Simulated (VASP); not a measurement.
# SnO in VASP: single point with PBE+D3(BJ)

Aim: the single point of SnO with PBE+D3(BJ).

Program: VASP 6.6.1. These are calculated values, not measurements. Logs are shortened: lines on timing, memory, paths and dates and some standing lists are left out, and cuts for length are marked.

## 1. The cell of the first run

The cell holds a slab with vacuum, 8 atoms: a = 3.820 Å, b = 3.820 Å, c = 22.226 Å, α = 90.00°, β = 90.00°, γ = 90.00°.

## 2. Single point, PBE+D3(BJ) (layers slid over each other, then relaxed in part)

Contents of INCAR:

```
PREC = Accurate
ENCUT = 520
EDIFF = 1E-6
ISMEAR = 0
SIGMA = 0.05
LREAL = False
LASPH = True
NELM = 120
ALGO = Normal
ISIF = 2
LWAVE = False
LCHARG = False
LDIPOL = True
IDIPOL = 3
DIPOL = 0.5 0.5 0.377
GGA = PE
IVDW = 12
NBANDS = 50
GGA_COMPAT = False
NELMDL = -8
```

Contents of KPOINTS:

```
regular mesh
0
Gamma
  7 7 1
```

Contents of POSCAR:

```
SnO
1.0
    3.8201708766      0.0000000000      0.0000000000
    0.0000000000      3.8201708766      0.0000000000
    0.0000000000      0.0000000000     22.2260720666
Sn O
4 4
Direct
    0.5000000000      0.0000000000      0.2024649244
    0.0000000000      0.5000000000      0.3083368461
    0.3333333333      0.8333333333      0.4451795196
   -0.1666666667      1.3333333333      0.5510520970
    0.0000000000      0.0000000000      0.2554875274
    0.5000000000      0.5000000000      0.2554875274
   -0.1666666667      0.8333333333      0.4980289957
    0.3333333333      1.3333333333      0.4980289957
```

Potentials or basis: VASP PAW PBE potentials, release 64 (Sn_d, O).

On the command line:

```bash
> cat potpaw_PBE.64/Sn_d/POTCAR potpaw_PBE.64/O/POTCAR > POTCAR
> mpirun -np 1 vasp_std > vasp.out
```

OUTCAR:

```text
PREC = Accurate
   ENCUT = 520
   EDIFF = 1E-6
   ISMEAR = 0
   LREAL = False
   LASPH = True
   NELM = 120
   ISIF = 2
   GGA = PE
   IVDW = 12
   NELMDL = -8
 IVDW          = 12

 ion  position               nearest neighbor table
   1  0.500  0.000  0.202-   5 2.24   6 2.24   6 2.24   5 2.24   2 3.58   2 3.58   2 3.58   2 3.58

   2  0.000  0.500  0.308-   5 2.24   6 2.24   5 2.24   6 2.24   3 3.53   1 3.58   1 3.58   1 3.58
                             1 3.58
   3  0.333  0.833  0.445-   7 2.24   8 2.24   8 2.24   7 2.24   2 3.53   4 3.58   4 3.58   4 3.58
                             4 3.58
   4  0.833  0.333  0.551-   7 2.24   8 2.24   7 2.24   8 2.24   3 3.58   3 3.58   3 3.58   3 3.58

   5  0.000  0.000  0.255-   2 2.24   2 2.24   1 2.24   1 2.24
   6  0.500  0.500  0.255-   2 2.24   2 2.24   1 2.24   1 2.24
   7  0.833  0.833  0.498-   3 2.24   3 2.24   4 2.24   4 2.24
   8  0.333  0.333  0.498-   3 2.24   3 2.24   4 2.24   4 2.24

  LATTYP: Found a simple tetragonal cell.
 ALAT       =     3.8201708766
 C/A-ratio  =     5.8180832179

  Lattice vectors:

 A1 = (   3.8201708766,   0.0000000000,   0.0000000000)
 A2 = (   0.0000000000,   3.8201708766,   0.0000000000)
 A3 = (   0.0000000000,   0.0000000000,  22.2260720666)

Analysis of symmetry for initial positions (statically):
=====================================================================
 Subroutine PRICEL returns:
 Original cell was already a primitive cell.

 Routine SETGRP: Setting up the symmetry group for a
 simple tetragonal supercell.

 Subroutine GETGRP returns: Found  4 space group operations
 (whereof  1 operations were pure point group operations)
 out of a pool of 16 trial point group operations.

The static configuration has the point symmetry C_1 .
 The point group associated with its full space group is C_2h.

Analysis of symmetry for dynamics (positions and initial velocities):
=====================================================================
 Subroutine PRICEL returns:
 Original cell was already a primitive cell.

 Routine SETGRP: Setting up the symmetry group for a
 simple tetragonal supercell.

 Subroutine GETGRP returns: Found  4 space group operations
 (whereof  1 operations were pure point group operations)
 out of a pool of 16 trial point group operations.

The dynamic configuration has the point symmetry C_1 .
 The point group associated with its full space group is C_2h.

 Subroutine INISYM returns: Found  4 space group operations
 (whereof  1 operations are pure point group operations),
 and found     1 'primitive' translations

----------------------------------------------------------------------------------------

                                     Primitive cell

  volume of cell :     324.3608

  direct lattice vectors                    reciprocal lattice vectors
     3.820170877  0.000000000  0.000000000     0.261768395  0.000000000  0.000000000
     0.000000000  3.820170877  0.000000000     0.000000000  0.261768395  0.000000000
     0.000000000  0.000000000 22.226072067     0.000000000  0.000000000  0.044992205

  length of vectors
     3.820170877  3.820170877 22.226072067     0.261768395  0.261768395  0.044992205

  position of ions in fractional coordinates (direct lattice)
     0.500000000  0.000000000  0.202464924
     0.000000000  0.500000000  0.308336846
     0.333333333  0.833333333  0.445179520
     0.833333333  0.333333333  0.551052097
     0.000000000  0.000000000  0.255487527
     0.500000000  0.500000000  0.255487527
     0.833333333  0.833333333  0.498028996
     0.333333333  0.333333333  0.498028996

  ion indices of the primitive-cell ions
   primitive index   ion index
                 1           1
                 2           2
                 3           3
                 4           4
                 5           5
                 6           6
                 7           7
                 8           8

----------------------------------------------------------------------------------------

 KPOINTS: regular mesh

Automatic generation of k-mesh.
 Grid dimensions read from file:
 generate k-points for:    7    7    1

 Generating k-lattice:

  Cartesian coordinates                     Fractional coordinates (reciprocal lattice)
     0.037395485  0.000000000  0.000000000     0.142857143  0.000000000  0.000000000
     0.000000000  0.037395485  0.000000000     0.000000000  0.142857143  0.000000000
     0.000000000  0.000000000  0.044992205     0.000000000  0.000000000  1.000000000

  Length of vectors
     0.037395485  0.037395485  0.044992205

  Shift w.r.t. Gamma in fractional coordinates (k-lattice)
     0.000000000  0.000000000  0.000000000

 Subroutine IBZKPT returns following result:
 ===========================================

 Found     16 irreducible k-points:

 Following reciprocal coordinates:
            Coordinates               Weight
  0.000000  0.000000  0.000000      1.000000
  0.142857  0.000000  0.000000      4.000000
  0.285714  0.000000  0.000000      4.000000
  0.428571  0.000000  0.000000      4.000000
  0.142857  0.142857  0.000000      2.000000
 -0.142857  0.142857  0.000000      2.000000
[... 8 lines left out ...]
  0.428571  0.428571  0.000000      2.000000
 -0.428571  0.428571  0.000000      2.000000
   k-points           NKPTS =     16   k-points in BZ     NKDIM =     16   number of bands    NBANDS=     50
   number of dos      NEDOS =    301   number of ions     NIONS =      8
   total plane-waves  NPLWV = 131712
   dimension x,y,z NGX =    28 NGY =   28 NGZ =  168
   dimension x,y,z NGXF=    56 NGYF=   56 NGZF=  336
   ions per type =               4   4
   NGX,Y,Z   is equivalent  to a cutoff of  12.19, 12.19, 12.57 a.u.
   NGXF,Y,Z  is equivalent  to a cutoff of  24.37, 24.37, 25.13 a.u.
 SYSTEM =  unknown system
   PREC   = accura    normal or accurate (medium, high low for compatibility)
   ISTART =      0    job   : 0-new  1-cont  2-samecut
   ICHARG =      2    charge: 1-file 2-atom 10-const
   ISPIN  =      1    spin polarized calculation?
   LNONCOLLINEAR =      F non collinear calculations
   LSORBIT =      F    spin-orbit coupling
   LASPH  =      T    aspherical Exc in radial PAW
   ENCUT  =  520.0 eV  38.22 Ry    6.18 a.u.   7.10  7.10 41.33*2*pi/ulx,y,z
   NELM   =    120;   NELMIN=  2; NELMDL= -8     # of ELM steps
   EDIFF  = 0.1E-05   stopping-criterion for ELM
   LREAL  =      F    real-space projection
   EDIFFG = 0.1E-04   stopping-criterion for IOM
   NSW    =      0    number of steps for IOM
   IBRION =     -1    ionic relax: 0-MD 1-quasi-New 2-CG
   NFREE  =      0    steps in history (QN), initial steepest desc. (CG)
   ISIF   =      2    stress and relaxation
   ISYM   =      2    0-nonsym 1-usesym 2-fastsym
   POTIM  = 0.5000    time-step for ionic-motion
   TEBEG  =    0.0;   TEEND  =   0.0 temperature during run
   PSTRESS=    0.0 pullay stress
   NELECT =      80.0000    total number of electrons
   NUPDOWN=      -1.0000    fix difference up-down
   EMIN   =  10.00;   EMAX   =-10.00  energy-range for DOS
   EFERMI =   0.00;   METHOD = LEGACY
   ISMEAR =     0;   SIGMA  =   0.05  broadening in eV -4-tet -1-fermi 0-gaus
   EFERMI_NEDOS =   21; number of points for ismear=-14 and -15
   IALGO  =     38    algorithm
   IMIX   =      4    mixing-type and parameters
     AMIX     =   0.40;   BMIX     =  1.00
     AMIX_MAG =   1.60;   BMIX_MAG =  1.00
  volume/ion in A,a.u.               =      40.55       273.61
  Fermi-wavevector in a.u.,A,eV,Ry     =   1.026665  1.940115 14.341097  1.054041
  Thomas-Fermi vector in A             =   2.160570
   LORBIT       =      0    0 simple, 1 ext, 2 COOP (PROOUT), +10 PAW based schemes
   GGA     = PE    functional components
   LHFCALC =     F    Hartree Fock is set to
   AEXX    =    0.0000 exact exchange contribution
   IVDW    =    12    specifies the selected vdW correction
   LEPSILON=     F    determine dielectric tensor
   LRPA    =     F    only Hartree local field effects (RPA)
 non-spin polarized calculation
 Gauss-broadening in eV      SIGMA  =   0.05
  energy-cutoff  :      520.00
  volume of cell :      324.36
 maximum number of plane-waves:      8769
   NGX = 15   NGY = 15   NGZ = 83

 dipolmoment           0.000000      0.000000     -0.000030 electrons x Angstroem

 number of electron      79.9999993 magnetization

 dipolmoment           0.000000      0.000000      0.000217 electrons x Angstroem

 Free energy of the ion-electron system (eV)
  ---------------------------------------------------
  ext. energy  EPLUGINS =         0.00000000
  ---------------------------------------------------
  free energy    TOTEN  =       -45.14878084 eV

  energy without entropy =      -45.14878084  energy(sigma->0) =      -45.14878084

 E-fermi :   0.4671     XC(G=0):  -5.1724

 val. band max:        0.2149897609   @ k =  -0.1429   0.1429   0.0000
 cond. band min:       1.8345058101   @ k =  -0.4286   0.4286   0.0000
 fundamental gap:      1.6195160492
 Fermi energy:         0.4671222532

 k-point     1 :       0.0000    0.0000    0.0000
  band No.  band energies     occupation
      1     -21.0879      2.00000
      2     -21.0855      2.00000
      3     -20.7208      2.00000
      4     -20.7175      2.00000
      5     -20.6939      2.00000
      6     -20.6852      2.00000
[... 42 lines left out ...]
     49       5.2182      0.00000
     50       5.3813      0.00000

 k-point     2 :       0.1429    0.0000    0.0000
  band No.  band energies     occupation
      1     -21.0791      2.00000
      2     -21.0764      2.00000
      3     -20.7226      2.00000
      4     -20.7190      2.00000
      5     -20.6945      2.00000
      6     -20.6864      2.00000
[... 734 lines left out ...]
 k-point    16 :      -0.4286    0.4286    0.0000
  band No.  band energies     occupation
      1     -21.0318      2.00000
      2     -21.0228      2.00000
      3     -21.0173      2.00000
      4     -21.0107      2.00000
      5     -20.6880      2.00000
      6     -20.6859      2.00000
[... 42 lines left out ...]
     49       5.8395      0.00000
     50       6.5743      0.00000

------------------------ aborting loop because EDIFF is reached ----------------------------------------

 vacuum level on the upper side and lower side of the slab       (xc-potential included)        -0.170        -0.175

 Edisp (eV)   -1.36889

 E8    (eV) :    -0.6072

  FORCE on cell =-STRESS in cart. coord.  units (eV):
  Direction    XX          YY          ZZ          XY          YZ          ZX
  --------------------------------------------------------------------------------------
  -------------------------------------------------------------------------------------
  Total       0.68003     0.68003     0.28139     0.22264     1.02240     1.02240
  in kB       3.35900     3.35900     1.38991     1.09972     5.05014     5.05014
  external pressure =        2.70 kB  Pullay stress =        0.00 kB

 VOLUME and BASIS-vectors are now :
 -----------------------------------------------------------------------------
  energy-cutoff  :      520.00
  volume of cell :      324.36
      direct lattice vectors                 reciprocal lattice vectors
     3.820170877  0.000000000  0.000000000     0.261768395  0.000000000  0.000000000
     0.000000000  3.820170877  0.000000000     0.000000000  0.261768395  0.000000000
     0.000000000  0.000000000 22.226072067     0.000000000  0.000000000  0.044992205

 POSITION                                       TOTAL-FORCE (eV/Angst)
 -----------------------------------------------------------------------------------
      1.91009      0.00000      4.50000        -0.019649     -0.019649     -0.096416
      0.00000      1.91009      6.85312        -0.138615     -0.138615      0.094713
      1.27339      3.18348      9.89459         0.138615      0.138615     -0.094713
      3.18348      1.27339     12.24772         0.019649      0.019649      0.096416
      0.00000      0.00000      5.67848         0.039995     -0.122786      0.002220
      1.91009      1.91009      5.67848        -0.122786      0.039995      0.002220
      3.18348      3.18348     11.06923         0.122786     -0.039995     -0.002220
      1.27339      1.27339     11.06923        -0.039995      0.122786     -0.002220
 -----------------------------------------------------------------------------------
    total drift:                               -0.000154     -0.000154      0.058743

  FREE ENERGIE OF THE ION-ELECTRON SYSTEM (eV)
  ---------------------------------------------------
  free  energy   TOTEN  =       -46.5176751995 eV

  energy  without entropy=      -46.5176751995  energy(sigma->0) =      -46.51767520

 vacuum level on the upper side and lower side of the slab         4.777         4.772
```

Run time: 10 min. Hardware: 1 thread of Oxide Virtual Turin-like, shared host; peak memory 0.43 GiB.

Results:

```yaml
Free_energy: -46.5177 eV
Largest_force: 0.218 eV/Å
Band_gap_on_the_k_mesh: 1.62 eV (least direct gap 2.34 eV)
Dispersion_energy_per_atom: -0.171 eV
```

Forces on the atoms (eV/Å):
```
Sn  -0.020 -0.020 -0.096
Sn  -0.139 -0.139  0.095
Sn   0.139  0.139 -0.095
Sn   0.020  0.020  0.096
O    0.040 -0.123  0.002
O   -0.123  0.040  0.002
O    0.123 -0.040 -0.002
O   -0.040  0.123 -0.002
```

Caveat: the cell differs from its parent crystal (layers slid over each other, then relaxed in part); spin-orbit coupling is left out, which moves the levels of the heavy elements.
